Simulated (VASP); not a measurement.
Here is a VASP 6.6.1 calculation.

File INCAR:

```
PREC = Accurate
ENCUT = 500
EDIFF = 1E-6
ISMEAR = 0
SIGMA = 0.15
LREAL = F
LASPH = T
NELM = 120
ALGO = Normal
ISIF = 2
LWAVE = F
LCHARG = F
GGA = PE
NBANDS = 55
GGA_COMPAT = F
```

File KPOINTS:

```
regular mesh
0
Gamma
  3 3 1
```

Contents of POSCAR:

```
Ge2Sb2Se
1.0
    5.2708146619      0.0000000000      0.0058763607
    0.0000000000      5.2764556475      0.0000000000
   -0.0555074365      0.0000000000      8.8847081678
Ge Sb Se
4 4 2
Direct
    0.7508285009      0.7500000000      0.9061463164
    0.2491714991      0.2500000000      0.0938536836
    0.2508252397      0.7500000000      0.4994238603
    0.7491747603      0.2500000000      0.5005761397
    0.7513995546      0.7500000000      0.5984171479
    0.2486004454      0.2500000000      0.4015828521
    0.2521461390      0.7500000000      0.0001103917
    0.7478538610      0.2500000000      0.9998896083
    0.7486448800      0.7500000000      0.2441909260
    0.2513551200      0.2500000000      0.7558090740
```

Potentials or basis: VASP PAW PBE potentials, release 64 (Ge_d, Sb, Se).

Run with:

```console
$ cat potpaw_PBE.64/Ge_d/POTCAR potpaw_PBE.64/Sb/POTCAR potpaw_PBE.64/Se/POTCAR > POTCAR
$ mpirun -np 1 vasp_std > vasp.out
```

(1) Estimate the largest force.

(2) Predict the pressure.

Results:

(1) 0.054 eV/Å.

(2) 0.2 GPa.

Caveat: the k points lie up to 0.71 Å⁻¹ apart.

Run time: the PBE single point behind this (10 atoms in its input) took 58 s (wall time) on one MPI rank of Intel Xeon (Emerald Rapids). The host was shared, so the time is rough.
